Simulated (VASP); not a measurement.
The system is Ag.

```
Ag
1.0
     0.00000    2.04500    2.04500
     2.04500    0.00000    2.04500
     2.04500    2.04500    0.00000
Ag
1
Direct
  0.00000 0.00000 0.00000
```

```yaml
Program: VASP 6.6.1
Task: relaxation of cell and atoms
Functional: PBEsol
Potentials_or_basis: VASP PAW PBE potentials, release 64 (Ag)
Cutoff: 500 eV
k_mesh: 20 × 20 × 20
Occupations: fermi-dirac, width 0.1 eV
Spin: no spin polarisation
```

At the start: pressure -3.0 GPa; volume 17.10 Å³/atom.

Question: Where does the relaxation end?

Answer: Over 3 steps the energy falls by 4.7 meV/atom and the volume is 16.63 Å³/atom (-2.8 %); space group Fm-3m (No. 225, to 0.1 Å) before and after.

Step by step:
```
step  energy change (eV)  largest force (eV/Å)  pressure (GPa)  volume (Å³)
   1              0.0000                0.0000           -3.05        17.10
   2             -0.0023                0.0000            2.42        16.31
   3             -0.0047                0.0000            0.00        16.63
```

Final structure:
```xyz
1
Lattice="0.0000 2.0260 2.0260 2.0260 0.0000 2.0260 2.0260 2.0260 0.0000" Properties=species:S:1:pos:R:3 pbc="T T T"
Ag    0.0000    0.0000    0.0000
```

Caveat: the PAW data sets were made with another functional, which shifts forces and pressure a little.

Timing: the PBEsol cell relaxation behind this took 1.7 min of wall time on one MPI rank of Intel Xeon 8259CL. The command was `mpirun -np 1 vasp_std > vasp.out`. The host was shared with other jobs.
